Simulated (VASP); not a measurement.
# MgI2 (P-3m1) in VASP: a series of runs, part 2 of 2

VASP 6.6.1. Earlier steps stand in the parts before.

### 4 Single point, PBE-based screened hybrid with 75 % exact exchange

Contents of POSCAR:

```
MgI2
1.0
    4.1566377955      0.0000000000      0.0000000000
   -2.0783188977      3.5997539252      0.0000000000
    0.0000000000      0.0000000000      6.8756120274
Mg I
1 2
Direct
    0.0000000000      0.0000000000      0.0000000000
    0.3333333333      0.6666666667      0.2425739793
    0.6666666667      0.3333333333      0.7574260207
```

Contents of INCAR.step1:

```
SYSTEM = MgI2
ALGO = Normal
EDIFF = 1E-5
ENCUT = 520
GGA = PE
ISIF = 2
ISMEAR = 0
LASPH = .TRUE.
LCHARG = .FALSE.
LREAL = .FALSE.
LWAVE = .TRUE.
NBANDS = 15
NELM = 100
PREC = Accurate
SIGMA = 0.01
```

Contents of INCAR.step2:

```
SYSTEM = MgI2
AEXX = 0.75
ALGO = Normal
EDIFF = 1E-7
ENCUT = 520
GGA = PE
HFSCREEN = 0.3
ISIF = 2
ISMEAR = 0
ISTART = 1
LASPH = .TRUE.
LCHARG = .FALSE.
LHFCALC = .TRUE.
LREAL = .FALSE.
LWAVE = .FALSE.
NBANDS = 15
NELM = 100
PREC = Accurate
PRECFOCK = Normal
SIGMA = 0.01
```

Contents of KPOINTS:

```
k-points
0
G
  6 6 2
  0 0 0
```

Command:

```sh
$ cat potpaw_PBE.64/Mg/POTCAR potpaw_PBE.64/I/POTCAR > POTCAR
$ cp INCAR.step1 INCAR
$ mpirun -np 1 vasp_std > vasp.out
$ cp INCAR.step2 INCAR
$ mpirun -np 1 vasp_std > vasp.out
```

It took 44 min on 1 thread of AMD EPYC 7R43 (Zen 3), shared host; peak memory 0.32 GiB.

It converged, with:

* Free energy: -11.7892 eV
* Pressure: -1.0 GPa
* Largest force: 0.328 eV/Å
* Band gap on the k mesh: 5.83 eV (least direct gap 6.15 eV)

Forces in eV/Å, atoms in the order of the input:
```
Mg   0.000  0.000  0.000
I    0.000  0.000 -0.328
I    0.000  0.000  0.328
```

Levels at points of the mesh, in eV from the valence-band top:
```
           k point  band 4  band 5  band 6  band 7  band 8  band 9  band 10  band 11  band 12  band 13
(0.00, 0.00, 0.00)   -0.53   -0.53   -0.08   -0.08    0.00    6.15     7.11     9.31     9.31    10.04
(0.50, 0.00, 0.00)   -3.32   -2.18   -1.64   -1.02   -0.53    5.90     7.71     7.76     9.54    10.76
(0.00, 0.00, 0.50)   -1.63   -0.42   -0.42   -0.19   -0.19    7.18     7.23     9.09     9.09    10.39
(0.50, 0.00, 0.50)   -3.78   -1.44   -1.32   -0.94   -0.80    5.83     7.50     7.99     8.48    10.51
```

Caveat: the k points lie up to 0.46 Å⁻¹ apart; the PAW data sets were made with another functional, which shifts forces and pressure a little; spin-orbit coupling is left out, which moves the levels of the heavy elements. A k mesh can miss the band edges.

### 5 Single point, PBE

Contents of INCAR:

```
ALGO = Normal
EDIFF = 1E-6
ENCUT = 600
GGA = PE
GGA_COMPAT = F
ISIF = 2
ISMEAR = 0
LASPH = T
LCHARG = F
LREAL = F
LWAVE = F
NBANDS = 15
NELM = 120
PREC = Accurate
SIGMA = 0.01
```

Contents of KPOINTS:

```
k-points
0
Gamma
  4 4 4
```

POSCAR is that of step 4.

Potentials or basis: VASP PAW PBE potentials, release 64 (Mg, I).

Command:

```sh
$ cat potpaw_PBE.64/Mg/POTCAR potpaw_PBE.64/I/POTCAR > POTCAR
$ mpirun -np 1 vasp_std > vasp.out
```

OUTCAR:

```text
EDIFF = 1E-6
   ENCUT = 600
   GGA = PE
   ISIF = 2
   ISMEAR = 0
   LASPH = T
   LREAL = F
   NELM = 120
   PREC = Accurate

 ion  position               nearest neighbor table
   1  0.000  0.000  0.000-   2 2.92   3 2.92   2 2.92   3 2.92   3 2.92   2 2.92
   2  0.333  0.667  0.243-   1 2.92   1 2.92   1 2.92
   3  0.667  0.333  0.757-   1 2.92   1 2.92   1 2.92

  LATTYP: Found a hexagonal cell.
 ALAT       =     4.1566377955
 C/A-ratio  =     1.6541282560

  Lattice vectors:

 A1 = (   4.1566377955,   0.0000000000,   0.0000000000)
 A2 = (  -2.0783188977,   3.5997539252,   0.0000000000)
 A3 = (   0.0000000000,   0.0000000000,   6.8756120274)

Analysis of symmetry for initial positions (statically):
=====================================================================
 Subroutine PRICEL returns:
 Original cell was already a primitive cell.

 Routine SETGRP: Setting up the symmetry group for a
 hexagonal supercell.

 Subroutine GETGRP returns: Found 12 space group operations
 (whereof 12 operations were pure point group operations)
[... 167 lines left out ...]
      4       1.8342      2.00000
      5       1.8342      2.00000
      6       2.2135      2.00000
      7       2.2135      2.00000
      8       2.2951      2.00000
      9       5.9706      0.00000
     10       7.0538      0.00000
     11       8.9696      0.00000
     12       8.9696      0.00000
     13       9.7593      0.00000
     14      10.4308      0.00000
[... 203 lines left out ...]
      2      -8.9037      2.00000
      3      -1.0112      2.00000
      4      -0.5425      2.00000
      5       0.1032      2.00000
      6       0.5906      2.00000
      7       1.5788      2.00000
      8       1.7424      2.00000
      9       6.8724      0.00000
     10       7.9135      0.00000
     11       8.6386      0.00000
     12       9.7854      0.00000
     13       9.8300      0.00000
     14      10.1566      0.00000
     15      10.5144      0.00000

------------------------ aborting loop because EDIFF is reached ----------------------------------------

  FORCE on cell =-STRESS in cart. coord.  units (eV):
  Direction    XX          YY          ZZ          XY          YZ          ZX
  --------------------------------------------------------------------------------------
  -------------------------------------------------------------------------------------
  Total        0.7756560      0.7756560      0.7517181      0.0000000      0.0000000      0.0000000
  in kB       12.0796226     12.0796226     11.7068272      0.0000000      0.0000000      0.0000000
  external PRESSURE =      11.9553574 kB  Pullay stress =       0.0000000 kB

 VOLUME and BASIS-vectors are now :
 -----------------------------------------------------------------------------
  energy-cutoff  :      600.00
  volume of cell :      102.88
      direct lattice vectors                 reciprocal lattice vectors
     4.156637796  0.000000000  0.000000000     0.240579057  0.138898383  0.000000000
    -2.078318898  3.599753925  0.000000000     0.000000000  0.277796766  0.000000000
     0.000000000  0.000000000  6.875612027     0.000000000  0.000000000  0.145441598

 POSITION                                       TOTAL-FORCE (eV/Angst)
 -----------------------------------------------------------------------------------
      0.00000      0.00000      0.00000         0.000000      0.000000      0.000000
     -0.00000      2.39984      1.66784         0.000000      0.000000     -0.005548
      2.07832      1.19992      5.20777        -0.000000     -0.000000      0.005548
 -----------------------------------------------------------------------------------
    total drift:                                0.000000     -0.000000     -0.000000

  FREE ENERGIE OF THE ION-ELECTRON SYSTEM (eV)
  ---------------------------------------------------
  free  energy   TOTEN  =        -7.6756970955 eV

  energy  without entropy=       -7.6756970955  energy(sigma->0) =       -7.67569710
```

stdout:

```text
POSCAR found type information on POSCAR MgI
 POSCAR found :  2 types and       3 ions
 scaLAPACK will be used
 LDA part: xc-table for (Slater+PW92), standard interpolation
 POSCAR, INCAR and KPOINTS ok, starting setup
 FFT: planning ... GRIDC
 FFT: planning ... GRID_SOFT
 FFT: planning ... GRID
 WAVECAR not read
 entering main loop
```

Wall time 21 s (1 thread of Intel Xeon 8481C, shared host); peak memory 0.26 GiB.

Results:

```yaml
Free_energy: -7.6757 eV
Pressure: 1.2 GPa
Largest_force: 0.006 eV/Å
Band_gap_on_the_k_mesh: 3.51 eV (least direct gap 3.68 eV)
```

Forces in eV/Å, atoms in the order of the input:
```
Mg   0.000  0.000  0.000
I    0.000  0.000 -0.006
I    0.000  0.000  0.006
```

Levels at points of the mesh, in eV from the valence-band top:
```csv
k point,band 5,band 6,band 7,band 8,band 9,band 10,band 11,band 12
"(0.00, 0.00, 0.00)",-0.46,-0.08,-0.08,0.00,3.68,4.76,6.67,6.67
"(0.50, 0.00, 0.00)",-1.87,-1.39,-0.91,-0.46,3.61,5.31,5.50,6.93
"(0.00, 0.00, 0.50)",-0.36,-0.36,-0.18,-0.18,4.63,4.84,6.49,6.49
"(0.50, 0.00, 0.50)",-1.22,-1.13,-0.80,-0.70,3.52,5.20,5.67,6.06
```

Caveat: the k points lie up to 0.44 Å⁻¹ apart; spin-orbit coupling is left out, which moves the levels of the heavy elements; this functional lacks dispersion, which binds layers or chains, so the pressure and a relaxed spacing across them are unreliable. Expect the measured gap to be larger: semilocal functionals such as PBE lack the derivative discontinuity.

### 6 Single point, PBE

Contents of INCAR:

```
ALGO = Normal
EDIFF = 1E-6
ENCUT = 600
GGA = PE
GGA_COMPAT = False
ISIF = 2
ISMEAR = 1
LASPH = True
LCHARG = False
LREAL = False
LWAVE = False
NBANDS = 15
NELM = 120
PREC = Accurate
SIGMA = 0.2
```

Contents of KPOINTS:

```
k-points
0
Gamma
  6 6 4
```

POSCAR is that of step 5.

Potentials or basis: VASP PAW PBE potentials, release 64 (Mg, I).

Command:

```sh
$ cat potpaw_PBE.64/Mg/POTCAR potpaw_PBE.64/I/POTCAR > POTCAR
$ mpirun -np 1 vasp_std > vasp.out
```

Wall time 40 s (1 thread of Intel Xeon 8481C, shared host); peak memory 0.26 GiB.

It converged, with:

```
Free energy            : -7.6958 eV
Pressure               : 1.1 GPa
Band gap on the k mesh : 3.51 eV (least direct gap 3.68 eV)
```

Stress tensor (GPa, compression positive):
```
1.03 0.00 0.00
0.00 1.03 0.00
0.00 0.00 1.14
```

Levels at points of the mesh, in eV from the valence-band top:
| k point | band 5 | band 6 | band 7 | band 8 | band 9 | band 10 | band 11 | band 12 |
| --- | --- | --- | --- | --- | --- | --- | --- | --- |
| (0.00, 0.00, 0.00) | -0.46 | -0.08 | -0.08 | 0.00 | 3.68 | 4.76 | 6.68 | 6.68 |
| (0.50, 0.00, 0.00) | -1.86 | -1.38 | -0.91 | -0.46 | 3.62 | 5.32 | 5.51 | 6.93 |
| (0.00, 0.00, 0.50) | -0.36 | -0.36 | -0.18 | -0.18 | 4.63 | 4.85 | 6.50 | 6.50 |
| (0.50, 0.00, 0.50) | -1.21 | -1.13 | -0.80 | -0.70 | 3.53 | 5.21 | 5.68 | 6.07 |

Caveat: spin-orbit coupling is left out, which moves the levels of the heavy elements; this functional lacks dispersion, which binds layers or chains, so the pressure and a relaxed spacing across them are unreliable.

### 7 Summary

```tsv
level	k mesh	cutoff (eV)	smearing	grid for exact exchange (PRECFOCK)	share of exact exchange	screening parameter	gap on the mesh (eV)	pressure (GPa)	largest force (eV/Å)
PBE	6 × 6 × 4	520	gaussian 0.01 eV	-	-	-	3.51	1.1	-
PBE-based screened hybrid with 40 % exact exchange	6 × 6 × 2	520	gaussian 0.01 eV	Normal	0.4	0.1 1/Å	5.62	-0.3	0.21
PBE-based screened hybrid with 75 % exact exchange	6 × 6 × 2	520	gaussian 0.01 eV	Normal	0.75	0.3 1/Å	5.83	-1.0	0.33
PBE	4 × 4 × 4	600	gaussian 0.01 eV	-	-	-	3.51	1.2	0.01
PBE	6 × 6 × 4	600	methfessel-paxton 0.2 eV	-	-	-	3.51	1.1	-
```

Alike in all rows: task single point; potentials or basis VASP PAW PBE potentials, release 64 (Mg, I); no spin polarisation; cell as given.

Caveats: some runs use coarse meshes; spin-orbit coupling is left out, which moves the levels of the heavy elements; this functional lacks dispersion, which binds layers or chains, so the pressure and a relaxed spacing across them are unreliable (at least some runs); the PAW data sets were made with another functional, which shifts forces and pressure a little (at least some runs).

Total energies depend on the potentials used, so only differences within one code and one set of settings carry meaning.
